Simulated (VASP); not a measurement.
# Ta5C6 in VASP: single point with PBE

Aim: the single point of Ta5C6 with PBE.

Program: VASP 6.6.1. These are calculated values, not measurements. Logs are shortened: lines on timing, memory, paths and dates and some standing lists are left out, and cuts for length are marked.

## Step 1: The cell of the first run

The cell holds a slab with vacuum, 11 atoms: a = 3.149 Å, b = 3.149 Å, c = 32.858 Å, α = 90.00°, β = 90.00°, γ = 120.00°.

## Step 2: Single point, PBE

File INCAR:

```
SYSTEM = Ta5C6
PREC = Accurate ; ENCUT = 520
EDIFF = 1E-6 ; ISMEAR = 0
SIGMA = 0.1 ; LREAL = .False.
LASPH = .True. ; NELM = 120
ALGO = Normal ; ISIF = 2
LWAVE = .False. ; LCHARG = .True.
LDIPOL = .True. ; IDIPOL = 3
DIPOL = 0.5 0.5 0.500 ; GGA = PE
LELF = .True. ; LVHAR = .True.
LVACPOTAV = .True. ; NBANDS = 50
GGA_COMPAT = .False. ; NELMDL = -8
```

File KPOINTS:

```
Automatic mesh
0
Gamma
  9 9 1
  0 0 0
```

File POSCAR:

```
Ta5C6
1.0
    3.1494536025      0.0000000000      0.0000000000
   -1.5747268013      2.7275068278      0.0000000000
    0.0000000000      0.0000000000     32.8575902203
C Ta
6 5
Direct
    0.3333333333      0.6666666667      0.3043436823
    0.0000000000      0.0000000000      0.3826062056
    0.6666666667      0.3333333333      0.4608687383
    0.3333333333      0.6666666667      0.5398656133
    0.0000000000      0.0000000000      0.6170795219
    0.6666666667      0.3333333333      0.6920075356
    0.6666666667      0.3333333333      0.3434749440
    0.3333333333      0.6666666667      0.4217374673
    0.0000000000      0.0000000000      0.5003840237
    0.6666666667      0.3333333333      0.5806624333
    0.3333333333      0.6666666667      0.6620517857
```

Potentials or basis: VASP PAW PBE potentials, release 64 (C, Ta_pv).

On the command line:

```
cat potpaw_PBE.64/C/POTCAR potpaw_PBE.64/Ta_pv/POTCAR > POTCAR
mpirun -np 1 vasp_std > vasp.out
```

OUTCAR:

```text
SYSTEM = Ta5C6
   PREC = Accurate
   ENCUT = 520
   EDIFF = 1E-6
   ISMEAR = 0
   LREAL = .False.
   LASPH = .True.
   NELM = 120
   ISIF = 2
   GGA = PE
   NELMDL = -8

 ion  position               nearest neighbor table
   1  0.333  0.667  0.304-   7 2.23   7 2.23   7 2.23
   2  0.000  0.000  0.383-   7 2.23   7 2.23   7 2.23   8 2.23   8 2.23   8 2.23
   3  0.667  0.333  0.461-   8 2.23   8 2.23   8 2.23   9 2.23   9 2.23   9 2.23
   4  0.333  0.667  0.540-   9 2.23   9 2.23   9 2.23  10 2.26  10 2.26  10 2.26
   5  0.000  0.000  0.617-  10 2.18  10 2.18  10 2.18  11 2.34  11 2.34  11 2.34
   6  0.667  0.333  0.692-  11 2.07  11 2.07  11 2.07
   7  0.667  0.333  0.343-   2 2.23   2 2.23   2 2.23   1 2.23   1 2.23   1 2.23   8 3.15   8 3.15
                             8 3.15
   8  0.333  0.667  0.422-   2 2.23   2 2.23   2 2.23   3 2.23   3 2.23   3 2.23   7 3.15   7 3.15
                             7 3.15   9 3.16   9 3.16   9 3.16
   9  0.000  0.000  0.500-   4 2.23   4 2.23   4 2.23   3 2.23   3 2.23   3 2.23   8 3.16   8 3.16
                             8 3.16  10 3.20  10 3.20  10 3.20
  10  0.667  0.333  0.581-   5 2.18   5 2.18   5 2.18   4 2.26   4 2.26   4 2.26   9 3.20   9 3.20
                             9 3.20  11 3.23  11 3.23  11 3.23
  11  0.333  0.667  0.662-   6 2.07   6 2.07   6 2.07   5 2.34   5 2.34   5 2.34  10 3.23  10 3.23
                            10 3.23

  LATTYP: Found a hexagonal cell.
 ALAT       =     3.1494536025
 C/A-ratio  =    10.4327906892

  Lattice vectors:

 A1 = (   3.1494536025,   0.0000000000,   0.0000000000)
 A2 = (  -1.5747268013,   2.7275068278,   0.0000000000)
 A3 = (   0.0000000000,   0.0000000000,  32.8575902203)

Analysis of symmetry for initial positions (statically):
=====================================================================
 Subroutine PRICEL returns:
 Original cell was already a primitive cell.

 Routine SETGRP: Setting up the symmetry group for a
 hexagonal supercell.

 Subroutine GETGRP returns: Found  6 space group operations
 (whereof  6 operations were pure point group operations)
 out of a pool of 24 trial point group operations.

The static configuration has the point symmetry C_3v.

Analysis of symmetry for dynamics (positions and initial velocities):
=====================================================================
 Subroutine PRICEL returns:
 Original cell was already a primitive cell.

 Routine SETGRP: Setting up the symmetry group for a
 hexagonal supercell.

 Subroutine GETGRP returns: Found  6 space group operations
 (whereof  6 operations were pure point group operations)
 out of a pool of 24 trial point group operations.

The dynamic configuration has the point symmetry C_3v.

 Subroutine INISYM returns: Found  6 space group operations
 (whereof  6 operations are pure point group operations),
 and found     1 'primitive' translations

----------------------------------------------------------------------------------------

                                     Primitive cell

  volume of cell :     282.2518

  direct lattice vectors                    reciprocal lattice vectors
     3.149453602  0.000000000  0.000000000     0.317515394  0.183317598  0.000000000
    -1.574726801  2.727506828  0.000000000     0.000000000  0.366635196  0.000000000
     0.000000000  0.000000000 32.857590220     0.000000000  0.000000000  0.030434368

  length of vectors
     3.149453602  3.149453603 32.857590220     0.366635196  0.366635196  0.030434368

  position of ions in fractional coordinates (direct lattice)
     0.333333333  0.666666667  0.304343682
     0.000000000  0.000000000  0.382606206
     0.666666667  0.333333333  0.460868738
     0.333333333  0.666666667  0.539865613
     0.000000000  0.000000000  0.617079522
     0.666666667  0.333333333  0.692007536
     0.666666667  0.333333333  0.343474944
     0.333333333  0.666666667  0.421737467
     0.000000000  0.000000000  0.500384024
     0.666666667  0.333333333  0.580662433
     0.333333333  0.666666667  0.662051786

  ion indices of the primitive-cell ions
   primitive index   ion index
                 1           1
                 2           2
                 3           3
                 4           4
                 5           5
                 6           6
                 7           7
                 8           8
                 9           9
                10          10
                11          11

----------------------------------------------------------------------------------------

 KPOINTS: Automatic mesh

Automatic generation of k-mesh.
 Grid dimensions read from file:
 generate k-points for:    9    9    1

 Generating k-lattice:

  Cartesian coordinates                     Fractional coordinates (reciprocal lattice)
     0.035279488  0.020368622  0.000000000     0.111111111  0.000000000  0.000000000
     0.000000000  0.040737244  0.000000000     0.000000000  0.111111111  0.000000000
     0.000000000  0.000000000  0.030434368     0.000000000  0.000000000  1.000000000

  Length of vectors
     0.040737244  0.040737244  0.030434368

  Shift w.r.t. Gamma in fractional coordinates (k-lattice)
     0.000000000  0.000000000  0.000000000

 Subroutine IBZKPT returns following result:
 ===========================================

 Found     12 irreducible k-points:

 Following reciprocal coordinates:
            Coordinates               Weight
  0.000000  0.000000  0.000000      1.000000
  0.111111  0.000000  0.000000      6.000000
  0.222222 -0.000000  0.000000      6.000000
  0.333333  0.000000  0.000000      6.000000
  0.444444 -0.000000  0.000000      6.000000
  0.111111  0.111111  0.000000      6.000000
  0.222222  0.111111  0.000000     12.000000
  0.333333  0.111111  0.000000     12.000000
  0.444444  0.111111  0.000000      6.000000
  0.222222  0.222222  0.000000      6.000000
  0.333333  0.222222  0.000000     12.000000
  0.333333  0.333333  0.000000      2.000000
   k-points           NKPTS =     12   k-points in BZ     NKDIM =     12   number of bands    NBANDS=     50
   number of dos      NEDOS =    301   number of ions     NIONS =     11
   total plane-waves  NPLWV = 144000
   dimension x,y,z NGX =    24 NGY =   24 NGZ =  250
   dimension x,y,z NGXF=    48 NGYF=   48 NGZF=  500
   ions per type =               6   5
   NGX,Y,Z   is equivalent  to a cutoff of  12.67, 12.67, 12.65 a.u.
   NGXF,Y,Z  is equivalent  to a cutoff of  25.34, 25.34, 25.30 a.u.
 SYSTEM =  Ta5C6
   PREC   = accura    normal or accurate (medium, high low for compatibility)
   ISTART =      0    job   : 0-new  1-cont  2-samecut
   ICHARG =      2    charge: 1-file 2-atom 10-const
   ISPIN  =      1    spin polarized calculation?
   LNONCOLLINEAR =      F non collinear calculations
   LSORBIT =      F    spin-orbit coupling
   LASPH  =      T    aspherical Exc in radial PAW
   ENCUT  =  520.0 eV  38.22 Ry    6.18 a.u.   5.86  5.86 61.09*2*pi/ulx,y,z
   NELM   =    120;   NELMIN=  2; NELMDL= -8     # of ELM steps
   EDIFF  = 0.1E-05   stopping-criterion for ELM
   LREAL  =      F    real-space projection
   EDIFFG = 0.1E-04   stopping-criterion for IOM
   NSW    =      0    number of steps for IOM
   IBRION =     -1    ionic relax: 0-MD 1-quasi-New 2-CG
   NFREE  =      0    steps in history (QN), initial steepest desc. (CG)
   ISIF   =      2    stress and relaxation
   ISYM   =      2    0-nonsym 1-usesym 2-fastsym
   POTIM  = 0.5000    time-step for ionic-motion
   TEBEG  =    0.0;   TEEND  =   0.0 temperature during run
   PSTRESS=    0.0 pullay stress
   NELECT =      79.0000    total number of electrons
   NUPDOWN=      -1.0000    fix difference up-down
   EMIN   =  10.00;   EMAX   =-10.00  energy-range for DOS
   EFERMI =   0.00;   METHOD = LEGACY
   ISMEAR =     0;   SIGMA  =   0.10  broadening in eV -4-tet -1-fermi 0-gaus
   EFERMI_NEDOS =   21; number of points for ismear=-14 and -15
   IALGO  =     38    algorithm
   IMIX   =      4    mixing-type and parameters
     AMIX     =   0.40;   BMIX     =  1.00
     AMIX_MAG =   1.60;   BMIX_MAG =  1.00
  volume/ion in A,a.u.               =      25.66       173.16
  Fermi-wavevector in a.u.,A,eV,Ry     =   1.070874  2.023658 15.602761  1.146771
  Thomas-Fermi vector in A             =   2.206597
   LORBIT       =      0    0 simple, 1 ext, 2 COOP (PROOUT), +10 PAW based schemes
   GGA     = PE    functional components
   LHFCALC =     F    Hartree Fock is set to
   AEXX    =    0.0000 exact exchange contribution
   IVDW    =     0    specifies the selected vdW correction
   LEPSILON=     F    determine dielectric tensor
   LRPA    =     F    only Hartree local field effects (RPA)
 non-spin polarized calculation
 Gauss-broadening in eV      SIGMA  =   0.10
  energy-cutoff  :      520.00
  volume of cell :      282.25
 maximum number of plane-waves:      7636
 NGX is ok and might be reduce to    24

 dipolmoment           0.000000      0.000000     -0.208281 electrons x Angstroem

 number of electron      78.9999994 magnetization

 dipolmoment           0.000000      0.000000      0.021930 electrons x Angstroem

 Free energy of the ion-electron system (eV)
  ---------------------------------------------------
  ext. energy  EPLUGINS =         0.00000000
  ---------------------------------------------------
  free energy    TOTEN  =      -114.11118264 eV

  energy without entropy =     -114.09419360  energy(sigma->0) =     -114.10268812

 E-fermi :  -0.7609     XC(G=0):  -6.0793

 val. band max:       -0.8371188070   @ k =   0.3333   0.3333   0.0000
 cond. band min:      -0.7338104325   @ k =   0.3333   0.1111   0.0000
 fundamental gap:      0.1033083745
 Fermi energy:        -0.7609414502

 k-point     1 :       0.0000    0.0000    0.0000
  band No.  band energies     occupation
      1     -36.3905      2.00000
      2     -36.1460      2.00000
      3     -35.9272      2.00000
      4     -35.8786      2.00000
      5     -35.8786      2.00000
      6     -35.8172      2.00000
[... 625 lines left out ...]
     49       3.0892      0.00000
     50       3.2750      0.00000

------------------------ aborting loop because EDIFF is reached ----------------------------------------

  FORCE on cell =-STRESS in cart. coord.  units (eV):
  Direction    XX          YY          ZZ          XY          YZ          ZX
  --------------------------------------------------------------------------------------
  -------------------------------------------------------------------------------------
  Total        3.6877320      3.6877320     -1.4835214     -0.0000000      0.0000000     -0.0000000
  in kB       20.9330814     20.9330814     -8.4210769     -0.0000000      0.0000000     -0.0000000
  external PRESSURE =      11.1483620 kB  Pullay stress =       0.0000000 kB

 VOLUME and BASIS-vectors are now :
 -----------------------------------------------------------------------------
  energy-cutoff  :      520.00
  volume of cell :      282.25
      direct lattice vectors                 reciprocal lattice vectors
     3.149453602  0.000000000  0.000000000     0.317515394  0.183317598  0.000000000
    -1.574726801  2.727506828  0.000000000     0.000000000  0.366635196  0.000000000
     0.000000000  0.000000000 32.857590220     0.000000000  0.000000000  0.030434368

 POSITION                                       TOTAL-FORCE (eV/Angst)
 -----------------------------------------------------------------------------------
     -0.00000      1.81834     10.00000        -0.000000      0.000000      2.912110
      0.00000      0.00000     12.57152         0.000000     -0.000000      0.457042
      1.57473      0.90917     15.14304        -0.000000     -0.000000      0.132501
     -0.00000      1.81834     17.73868         0.000000     -0.000000      0.014756
      0.00000      0.00000     20.27575         0.000000     -0.000000     -0.001253
      1.57473      0.90917     22.73770        -0.000000     -0.000000      0.064081
      1.57473      0.90917     11.28576        -0.000000      0.000000     -3.757164
     -0.00000      1.81834     13.85728        -0.000000      0.000000      0.178282
      0.00000      0.00000     16.44141         0.000000     -0.000000      0.012246
      1.57473      0.90917     19.07917        -0.000000     -0.000000     -0.004333
     -0.00000      1.81834     21.75343         0.000000     -0.000000     -0.008270
 -----------------------------------------------------------------------------------
    total drift:                                0.000000      0.000000      0.000542

  FREE ENERGIE OF THE ION-ELECTRON SYSTEM (eV)
  ---------------------------------------------------
  free  energy   TOTEN  =      -114.1111826395 eV

  energy  without entropy=     -114.0941935981  energy(sigma->0) =     -114.10268812

 vacuum level on the upper side and lower side of the slab         6.346         5.884
```

Wall time 25 min (1 thread of Oxide Virtual Turin-like, shared host); peak memory 0.41 GiB.

Results:

- Free energy: -114.1112 eV
- Largest force: 3.757 eV/Å
- Band gap on the k mesh: zero (an odd number of electrons rules out a gap without spin polarisation)

Forces in eV/Å, atoms in the order of the input:
```
C    0.000  0.000  2.912
C    0.000  0.000  0.457
C    0.000  0.000  0.133
C    0.000  0.000  0.015
C    0.000  0.000 -0.001
C    0.000  0.000  0.064
Ta   0.000  0.000 -3.757
Ta   0.000  0.000  0.178
Ta   0.000  0.000  0.012
Ta   0.000  0.000 -0.004
Ta   0.000  0.000 -0.008
```

Caveat: spin-orbit coupling is left out, which moves the levels of the heavy elements; an odd number of electrons without spin polarisation forces a metal; a magnetic or distorted state may lie lower.

The gap in the log of VASP goes by the Fermi energy; the results here count the filled bands.